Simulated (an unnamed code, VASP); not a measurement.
# Two plane-wave programs on C

File INCAR:

```
PREC = Accurate
ENCUT = 520
EDIFF = 1E-7
ISMEAR = 0
SIGMA = 0.05
LREAL = False
LASPH = True
NELM = 60
ALGO = Normal
ISIF = 2
LWAVE = False
LCHARG = True
GGA = CA
LELF = True
LVHAR = True
NBANDS = 36
```

File KPOINTS:

```
regular mesh
0
Gamma
  10 10 2
```

POSCAR

```
C
1.0
    1.7834000000     -1.7834000000      0.0000000000
    1.7834000000      0.0000000000     -1.7834000000
    7.4902800000      6.7769200000      7.1336000000
C
12
Direct
    0.6124933333      0.6666666667      0.2708666667
   -0.0208400000      0.0000000000      0.1042000000
    0.2458266667      0.3333333333      0.4375333333
    0.5124933333      0.6666666667      0.7708666667
    0.8791600000      1.0000000000      0.6042000000
    0.1458266667      0.3333333333      0.9375333333
    0.5874933333      0.6666666667      0.3958666667
    0.9541600000      1.0000000000      0.2292000000
    0.2208266667      0.3333333333      0.5625333333
    0.4874933333      0.6666666667      0.8958666667
   -0.1458400000      0.0000000000      0.7292000000
    0.3208266667      0.3333333333      0.0625333333
```

Input for the unnamed code:

```yaml
crystal:
  lattice:
    - [1.7834, -1.7834, 0.0]
    - [1.7834, 0.0, -1.7834]
    - [7.49028, 6.77692, 7.1336]
  atoms:
    - { symbol: C, position: [0.6124933333, 0.6666666667, 0.2708666667] }
    - { symbol: C, position: [-0.02084, 0.0, 0.1042] }
    - { symbol: C, position: [0.2458266667, 0.3333333333, 0.4375333333] }
    - { symbol: C, position: [0.5124933333, 0.6666666667, 0.7708666667] }
    - { symbol: C, position: [0.87916, 1.0, 0.6042] }
    - { symbol: C, position: [0.1458266667, 0.3333333333, 0.9375333333] }
    - { symbol: C, position: [0.5874933333, 0.6666666667, 0.3958666667] }
    - { symbol: C, position: [0.95416, 1.0, 0.2292] }
    - { symbol: C, position: [0.2208266667, 0.3333333333, 0.5625333333] }
    - { symbol: C, position: [0.4874933333, 0.6666666667, 0.8958666667] }
    - { symbol: C, position: [-0.14584, 0.0, 0.7292] }
    - { symbol: C, position: [0.3208266667, 0.3333333333, 0.0625333333] }
basis:
  ecutwfc: 420
kpoints:
  mp_grid: { grid: [10, 10, 2] }
hamiltonian:
  xc: lda
scf:
  occupations: { method: gaussian, width: 0.05 }
output:
  forces: true
  stress: true
  eigenvalues: true
```

Alike in both runs: task single point; functional LDA; k mesh 10 × 10 × 2; occupations gaussian, width 0.05 eV; no spin polarisation.

```csv
,VASP,unnamed code
version,VASP 6.6.1,unnamed code
potentials or method,"VASP PAW LDA potentials, release 64 (C)","scalar-relativistic, plane waves, PAW"
plane-wave cutoff (eV),520,420
valence electrons in the cell,48,48
```

|  | VASP | unnamed code | unnamed code less VASP |
| --- | --- | --- | --- |
| gap on the k mesh at the Fermi level (eV) | 2.59 | 2.59 | +0.005 |
| least direct gap on the mesh (eV) | 4.59 | 4.59 | +0.004 |
| pressure (GPa) | -11.5 | -12.9 | -1.46 |
| traceless stress, the component that is largest in VASP (GPa) | -16.12 | -16.14 | -0.015 |
| rms of the force components (eV/Å) | 0.841 | 0.844 | +0.0029 |

LDA's correlation is that of Perdew and Zunger in VASP and of Perdew and Wang (1992) in the unnamed code. Atom by atom the forces differ by 0.005 eV/Å (rms over components).

Run times:

- unnamed code: 3 s of wall time on 2 threads of an Intel Xeon 6975P-C (Granite Rapids), started by `dft run input.yaml --threads 2 --pin off --max-ram 5120MiB --backend cpu --events-out ev --progress --plain --runs-dir out`.

Each time is that of a single run on a host shared with other jobs, which can slow it. A run may also have computed things that aren't shown. The unnamed code was a development build.
